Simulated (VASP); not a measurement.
W: single point with PBE

W, a slab with vacuum:

```xyz
4
Lattice="3.2288 0.0000 0.0000 0.0000 3.2288 0.0000 0.0000 0.0000 25.1185" Properties=species:S:1:pos:R:3 pbc="T T T"
W     0.0000    0.0000   14.1395
W     1.6144    1.6144   15.4243
W     0.0000    0.0000   17.1761
W     1.6144    1.6144   18.4608
```

```yaml
Program: VASP 6.6.1
Task: single point
Functional: PBE
Potentials_or_basis: VASP PAW PBE potentials, release 64 (W_sv)
Cutoff: 400 eV
k_mesh: 10 × 10 × 1
Occupations: methfessel-paxton, width 0.1 eV
Spin: no spin polarisation
Dipole_correction: yes
Further_INCAR_settings: ALGO = Normal; EDIFF = 1e-06; NBANDS = 36; NELMDL = -8
```

The largest force is 0.052 eV/Å and the band gap on the k mesh is zero (bands 28 and 29 overlap by 1.31 eV).

Forces on the atoms (eV/Å):
```
W    0.000  0.000 -0.052
W    0.000  0.000  0.026
W    0.000  0.000 -0.026
W    0.000  0.000  0.052
```

Levels at points of the mesh, in eV from the Fermi level:
| k point | band 25 | band 26 | band 27 | band 28 | band 29 | band 30 | band 31 | band 32 |
| --- | --- | --- | --- | --- | --- | --- | --- | --- |
| (0.00, 0.00, 0.00) | -0.65 | -0.28 | -0.25 | -0.14 | -0.14 | -0.07 | 0.18 | 0.83 |
| (0.50, 0.00, 0.00) | -1.18 | -1.18 | -0.40 | -0.40 | 1.48 | 1.48 | 1.90 | 1.90 |
| (0.50, 0.50, 0.00) | -1.38 | -1.38 | 1.17 | 1.17 | 1.57 | 1.57 | 2.36 | 2.36 |

Wall time 2.9 min on 1 thread of AMD EPYC 7R43 64-Core Processor (Zen 3) (shared host), peak memory 0.29 GiB.

Caveat: spin-orbit coupling is left out, which moves the levels of the heavy elements.
